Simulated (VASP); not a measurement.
# Al64O (a cell with a defect) in VASP: further runs, part 2 of 2

VASP 6.6.1.

### 3 Single point, PBE

The input, INCAR:

```
SYSTEM = Al64O
PREC = Accurate
ENCUT = 520
EDIFF = 1E-6
ISMEAR = 1
SIGMA = 0.1
LREAL = Auto
LASPH = .True.
NELM = 60
ALGO = Normal
ISIF = 2
LWAVE = .False.
LCHARG = .True.
GGA = PE
LELF = .True.
LVHAR = .True.
NBANDS = 137
LUSENCCL = .False.
```

The input, KPOINTS:

```
regular mesh
0
Gamma
  2 2 2
  0 0 0
```

The input, POSCAR:

```
Al64O
1.0
    0.0000000000      8.0778592000      8.0778592000
    8.0778592000      0.0000000000      8.0778592000
    8.0778592000      8.0778592000      0.0000000000
Al O
64 1
Direct
    0.0006081438      0.0019358471     -0.0016242546
   -0.0004889290      0.0032651597      0.2464787329
   -0.0004399062      0.0022380311      0.4987479232
   -0.0004899813      0.0032633646      0.7500359749
    0.0023897421      0.2532468008     -0.0041821724
    0.0004865150      0.2504427163      0.2499172058
    0.0004854628      0.2504404261      0.4984492055
    0.0023878232      0.2532481007      0.7478413959
    0.0001424882      0.5037899150     -0.0016234499
   -0.0009249976      0.4999000230      0.2501577398
    0.0001392696      0.5037889247      0.4969887319
   -0.0022203284      0.5105978450      0.7454499207
   -0.0014597927      0.7524114805      0.0018512331
   -0.0014592975      0.7524118519      0.2464882032
   -0.0077912351      0.7589142554      0.4926968150
   -0.0077883259      0.7589096131      0.7554699641
    0.2507562276     -0.0046775388      0.0031813503
    0.2494641773     -0.0021382522      0.2514311589
    0.2494626918     -0.0021336718      0.5005355256
    0.2507568466     -0.0046801385      0.7500349226
    0.2515146587      0.2447672027      0.0026311427
    0.2501142877      0.2470064098      0.2510874416
    0.2515116877      0.2447738876      0.5003813387
    0.2571454823      0.2351688675      0.7534920886
    0.2499843028      0.5005522998      0.0052999191
    0.2499880166      0.5005498239      0.2434641347
    0.2661495387      0.4930426987      0.4739960682
    0.2661925576      0.4930223344      0.7661147399
    0.2505931893      0.7510554900     -0.0011790872
    0.2478846128      0.7499015333      0.2511633280
    0.2460248379      0.7500966345      0.5015877226
    0.2478838700      0.7498981908      0.7503484339
    0.5004599486     -0.0019549734      0.0012253247
    0.4977186901     -0.0004166327      0.2509939143
    0.5004626102     -0.0019572636      0.4995633620
    0.5036104120     -0.0060528413      0.7508687450
    0.5007881915      0.2502045963      0.0005327525
    0.5007884391      0.2502037297      0.2477639744
    0.5041501590      0.2461762394      0.4992007041
    0.5041484878      0.2461756823      0.7497678964
    0.5028268505      0.5001882801     -0.0018594654
    0.5078339939      0.4996595509      0.2434161640
    0.5120923623      0.4978576502      0.4946764856
    0.5078486637      0.4996581272      0.7483859090
    0.4993254277      0.7494690549     -0.0005608540
    0.4984137381      0.7491352412      0.2505506657
    0.4984153475      0.7491332605      0.5011971489
    0.4993228280      0.7494689311      0.7510618036
    0.7497191830      0.0016561319     -0.0010198247
    0.7497220303      0.0016531608      0.2489345197
    0.7490256206      0.0008038640      0.4994373385
    0.7490291487      0.0008003358      0.7500259475
    0.7506357006      0.2521006432     -0.0017237859
    0.7522191647      0.2494756903      0.2479663795
    0.7555803894      0.2479587661      0.4978782002
    0.7522176792      0.2494781662      0.7496315979
    0.7518368852      0.5012692596     -0.0023397907
    0.7537067494      0.4996307685      0.2468651595
    0.7537045830      0.4996314494      0.4990926928
    0.7518419608      0.5012677740      0.7485257356
    0.7461124725      0.7513311819      0.0026054552
    0.7484814170      0.7493498401      0.2507319637
    0.7461111726      0.7513292631      0.4992426706
    0.7494661457      0.7509119495      0.7494574800
    0.1941968115      0.4868822794      0.6591031569
```

Potentials or basis: VASP PAW PBE potentials, release 64 (Al, O).

Started as:

```
> cat potpaw_PBE.64/Al/POTCAR potpaw_PBE.64/O/POTCAR > POTCAR
> mpirun -np 1 vasp_std > vasp.out
```

OUTCAR:

```text
SYSTEM = Al64O
   PREC = Accurate
   ENCUT = 520
   EDIFF = 1E-6
   ISMEAR = 1
   LREAL = Auto
   LASPH = .True.
   NELM = 60
   ISIF = 2
   GGA = PE

 ion  position               nearest neighbor table
   1  0.001  0.002  0.998-   2 2.84   4 2.84  14 2.84  13 2.84  17 2.85  20 2.85  53 2.86  29 2.86
                            50 2.86  49 2.86   5 2.87   8 2.87
   2  1.000  0.003  0.246-  15 2.80  54 2.82  17 2.83   1 2.84  50 2.85   6 2.85  18 2.85   5 2.86
                            30 2.87  14 2.87  51 2.88   3 2.88
   3  1.000  0.002  0.499-  55 2.80   7 2.84   6 2.84  18 2.84  19 2.84  31 2.85  15 2.86  16 2.86
                            52 2.87  51 2.87   4 2.88   2 2.88
   4  1.000  0.003  0.750-  16 2.80  56 2.82  20 2.83   1 2.84  49 2.85   7 2.85  19 2.85   8 2.86
                            32 2.87  13 2.87  52 2.88   3 2.88
   5  0.002  0.253  0.996-   8 2.83  21 2.84  24 2.84  57 2.85   2 2.86   9 2.86   1 2.87  53 2.87
                            54 2.87   6 2.88  17 2.89  12 2.90
   6  0.000  0.250  0.250-  55 2.82  58 2.83  22 2.84   3 2.84   7 2.84  10 2.84  21 2.85   2 2.85
                            54 2.85  18 2.87   5 2.88   9 2.88
   7  0.000  0.250  0.498-  55 2.82  59 2.83  22 2.84   3 2.84   6 2.84  10 2.84  23 2.85   4 2.85
                            56 2.85  19 2.86   8 2.88  11 2.88
   8  0.002  0.253  0.748-   5 2.83  23 2.84  24 2.84  60 2.85   4 2.86  11 2.86   1 2.87  53 2.87
                            56 2.87   7 2.88  20 2.89  12 2.90
   9  0.000  0.504  0.998-  58 2.83  16 2.85  10 2.85  13 2.85  57 2.86  28 2.86   5 2.86  12 2.86
[... 96 lines left out ...]
                            61 2.85   9 2.86  45 2.86  54 2.87
  58  0.754  0.500  0.247-  43 2.80  10 2.82   9 2.83  42 2.83   6 2.83  61 2.83  62 2.85  57 2.85
                            54 2.86  55 2.87  59 2.88  46 2.88
  59  0.754  0.500  0.499-  43 2.80  10 2.82  11 2.83  44 2.83   7 2.83  63 2.83  62 2.85  60 2.85
                            56 2.86  55 2.87  58 2.88  47 2.88
  60  0.752  0.501  0.749-  44 2.80  64 2.84  57 2.85  12 2.85   8 2.85  41 2.85  59 2.85  53 2.85
                            63 2.85  11 2.86  48 2.86  56 2.87
  61  0.746  0.751  0.003-  33 2.81  16 2.82  46 2.83  58 2.83  62 2.84  45 2.85  57 2.85  49 2.86
                             9 2.87  52 2.87  64 2.88  13 2.89
  62  0.748  0.749  0.251-  63 2.84  61 2.84  59 2.85  58 2.85  14 2.85  13 2.85  10 2.86  46 2.86
                            47 2.86  34 2.86  50 2.88  49 2.88
  63  0.746  0.751  0.499-  35 2.81  15 2.82  47 2.83  59 2.83  62 2.84  48 2.85  60 2.85  50 2.86
                            11 2.87  51 2.87  64 2.88  14 2.89
  64  0.749  0.751  0.749-  12 2.79  36 2.79  60 2.84  57 2.84  16 2.86  15 2.86  52 2.86  51 2.86
                            45 2.86  48 2.86  61 2.88  63 2.88
  65  0.194  0.487  0.659-  27 1.82  28 1.82  12 1.88  24 2.36

  LATTYP: Found a face centered cubic cell.
 ALAT       =    16.1557184000

  Lattice vectors:

 A1 = (   0.0000000000,   8.0778592000,   8.0778592000)
 A2 = (   8.0778592000,   0.0000000000,   8.0778592000)
 A3 = (   8.0778592000,   8.0778592000,   0.0000000000)

Analysis of symmetry for initial positions (statically):
=====================================================================
 Subroutine PRICEL returns:
 Original cell was already a primitive cell.

 Routine SETGRP: Setting up the symmetry group for a
 face centered cubic supercell.

 Subroutine GETGRP returns: Found  1 space group operations
 (whereof  1 operations were pure point group operations)
 out of a pool of 48 trial point group operations.

The static configuration has the point symmetry C_1 .

Analysis of symmetry for dynamics (positions and initial velocities):
=====================================================================
 Subroutine PRICEL returns:
 Original cell was already a primitive cell.

 Routine SETGRP: Setting up the symmetry group for a
 face centered cubic supercell.

 Subroutine GETGRP returns: Found  1 space group operations
[... 202 lines left out ...]
 SYSTEM =  Al64O
   PREC   = accura    normal or accurate (medium, high low for compatibility)
   ISTART =      0    job   : 0-new  1-cont  2-samecut
   ICHARG =      2    charge: 1-file 2-atom 10-const
   ISPIN  =      1    spin polarized calculation?
   LNONCOLLINEAR =      F non collinear calculations
   LSORBIT =      F    spin-orbit coupling
   LASPH  =      T    aspherical Exc in radial PAW
   ENCUT  =  520.0 eV  38.22 Ry    6.18 a.u.  21.24 21.24 21.24*2*pi/ulx,y,z
   NELM   =     60;   NELMIN=  2; NELMDL= -5     # of ELM steps
   EDIFF  = 0.1E-05   stopping-criterion for ELM
   LREAL  =      T    real-space projection
   EDIFFG = 0.1E-04   stopping-criterion for IOM
   NSW    =      0    number of steps for IOM
   IBRION =     -1    ionic relax: 0-MD 1-quasi-New 2-CG
   NFREE  =      0    steps in history (QN), initial steepest desc. (CG)
   ISIF   =      2    stress and relaxation
   ISYM   =      2    0-nonsym 1-usesym 2-fastsym
   POTIM  = 0.5000    time-step for ionic-motion
   TEBEG  =    0.0;   TEEND  =   0.0 temperature during run
   PSTRESS=    0.0 pullay stress
   NELECT =     198.0000    total number of electrons
   NUPDOWN=      -1.0000    fix difference up-down
   EMIN   =  10.00;   EMAX   =-10.00  energy-range for DOS
   EFERMI =   0.00;   METHOD = LEGACY
   ISMEAR =     1;   SIGMA  =   0.10  broadening in eV -4-tet -1-fermi 0-gaus
   EFERMI_NEDOS =   21; number of points for ismear=-14 and -15
   IALGO  =     38    algorithm
   IMIX   =      4    mixing-type and parameters
     AMIX     =   0.40;   BMIX     =  1.00
     AMIX_MAG =   1.60;   BMIX_MAG =  1.00
  volume/ion in A,a.u.               =      16.22       109.45
  Fermi-wavevector in a.u.,A,eV,Ry     =   0.937541  1.771696 11.959292  0.878983
  Thomas-Fermi vector in A             =   2.064662
   LORBIT       =      0    0 simple, 1 ext, 2 COOP (PROOUT), +10 PAW based schemes
   GGA     = PE    functional components
   LHFCALC =     F    Hartree Fock is set to
   AEXX    =    0.0000 exact exchange contribution
   IVDW    =     0    specifies the selected vdW correction
   LEPSILON=     F    determine dielectric tensor
   LRPA    =     F    only Hartree local field effects (RPA)
 non-spin polarized calculation
 Methfessel and Paxton  Order N= 1 SIGMA  =   0.10
  energy-cutoff  :      520.00
  volume of cell :     1054.19
 maximum number of plane-waves:     28475
 NGX is ok and might be reduce to    90

 number of electron     197.9999999 magnetization

 Free energy of the ion-electron system (eV)
  ---------------------------------------------------
  ext. energy  EPLUGINS =         0.00000000
  ---------------------------------------------------
  free energy    TOTEN  =      -247.23682831 eV

  energy without entropy =     -247.20658165  energy(sigma->0) =     -247.22674609

 E-fermi :   8.1303     XC(G=0): -10.2332

 val. band max:        8.1226917277   @ k =   0.5000   0.5000   0.5000
 cond. band min:       8.1306712501   @ k =   0.0000   0.5000   0.0000
 fundamental gap:      0.0079795225
 Fermi energy:         8.1303430004

 k-point     1 :       0.0000    0.0000    0.0000
  band No.  band energies     occupation
      1     -12.8885      2.00000
      2      -3.0410      2.00000
      3      -1.5763      2.00000
      4      -1.4952      2.00000
      5      -1.4499      2.00000
      6      -1.4316      2.00000
[... 901 lines left out ...]
    110       8.9923     -0.00000
    111       9.0192     -0.00000
 [bands above 111 left out]

------------------------ aborting loop because EDIFF is reached ----------------------------------------

  FORCE on cell =-STRESS in cart. coord.  units (eV):
  Direction    XX          YY          ZZ          XY          YZ          ZX
  --------------------------------------------------------------------------------------
  -------------------------------------------------------------------------------------
  Total        5.9661117      5.9612172      5.8200742     -0.8184267     -0.0530028      0.0546445
  in kB        9.0674075      9.0599686      8.8454570     -1.2438601     -0.0805546      0.0830498
  external PRESSURE =       8.9909443 kB  Pullay stress =       0.0000000 kB

 VOLUME and BASIS-vectors are now :
 -----------------------------------------------------------------------------
  energy-cutoff  :      520.00
  volume of cell :     1054.19
      direct lattice vectors                 reciprocal lattice vectors
     0.000000000  8.077859200  8.077859200    -0.061897588  0.061897588  0.061897588
     8.077859200  0.000000000  8.077859200     0.061897588 -0.061897588  0.061897588
     8.077859200  8.077859200  0.000000000     0.061897588  0.061897588 -0.061897588

 POSITION                                       TOTAL-FORCE (eV/Angst)
 -----------------------------------------------------------------------------------
      8.08038      8.06965      0.02055         0.004175     -0.005501     -0.004981
      2.01740     10.06493      8.10029        -0.001956      0.021914     -0.005486
      4.04689     12.10312      8.09238         0.034957     -0.036963      0.039198
      6.08505     14.13259      8.10026        -0.022085      0.002517     -0.004127
     10.08977      8.06338      2.06500        -0.012544     -0.007716      0.001092
      4.04184      2.02273      2.02697        -0.003685      0.007478     -0.001010
[... 57 lines left out ...]
     12.11977     12.10809     12.11984         0.024249     -0.020979      0.003442
      9.25711      6.89284      5.50166        -0.353568      0.357828     -1.161590
 -----------------------------------------------------------------------------------
    total drift:                                0.003330     -0.003149      0.012538

  FREE ENERGIE OF THE ION-ELECTRON SYSTEM (eV)
  ---------------------------------------------------
  free  energy   TOTEN  =      -247.2368283086 eV

  energy  without entropy=     -247.2065816479  energy(sigma->0) =     -247.22674609
```

It took 6.5 min on 1 × NVIDIA H100 80GB with 1 thread of AMD EPYC 7R13 (Zen 3), shared host; peak memory 2.3 GiB.

What came out:

```yaml
Free_energy: -247.2368 eV
Pressure: 0.9 GPa
Largest_force: 1.266 eV/Å
Band_gap_on_the_k_mesh: zero (bands 99 and 100 overlap by 0.84 eV)
```

Forces in eV/Å, atoms in the order of the input:
```
Al   0.004 -0.006 -0.005
Al  -0.002  0.022 -0.005
Al   0.035 -0.037  0.039
Al  -0.022  0.003 -0.004
Al  -0.013 -0.008  0.001
Al  -0.004  0.007 -0.001
Al  -0.009  0.006 -0.001
Al   0.005  0.013  0.002
Al   0.036  0.014 -0.003
Al  -0.006  0.004  0.014
Al  -0.014 -0.038 -0.004
Al   0.078 -0.079 -0.160
Al  -0.012 -0.006  0.016
Al   0.005  0.011  0.015
Al  -0.016  0.101  0.023
Al  -0.102  0.016  0.024
Al  -0.010 -0.003  0.013
Al  -0.008 -0.007  0.014
Al   0.007  0.008  0.013
Al   0.003  0.009  0.011
Al   0.002 -0.027  0.053
Al   0.004 -0.003  0.008
Al   0.027 -0.003  0.054
Al   0.042 -0.039  0.104
Al  -0.014 -0.010  0.012
Al   0.010  0.013  0.012
Al   0.117 -0.043  0.165
Al   0.042 -0.121  0.164
Al  -0.007  0.008  0.002
Al  -0.008 -0.004  0.043
Al   0.000 -0.003  0.229
Al   0.005  0.008  0.042
Al   0.001 -0.002  0.003
Al  -0.002  0.002  0.021
Al   0.001  0.000  0.002
Al   0.009 -0.009  0.012
Al  -0.001  0.006  0.020
Al  -0.005  0.004  0.019
Al  -0.006 -0.018  0.010
Al   0.018  0.006  0.009
Al   0.007 -0.009  0.005
Al  -0.006 -0.011  0.014
Al   0.103 -0.104 -0.054
Al   0.014  0.007  0.013
Al  -0.006  0.001  0.004
Al  -0.016 -0.011  0.058
Al   0.012  0.018  0.058
Al  -0.002  0.006  0.003
Al   0.003  0.012  0.027
Al  -0.011 -0.003  0.027
Al  -0.008  0.012  0.001
Al  -0.012  0.008  0.000
Al  -0.008  0.006 -0.015
Al   0.003  0.003  0.004
Al   0.028 -0.029  0.017
Al  -0.004 -0.002  0.004
Al   0.017 -0.005 -0.001
Al   0.026  0.006 -0.021
Al  -0.006 -0.026 -0.020
Al   0.004 -0.017 -0.002
Al  -0.010 -0.007  0.013
Al   0.001  0.000  0.022
Al   0.008  0.012  0.014
Al   0.024 -0.021  0.003
O   -0.354  0.358 -1.162
```
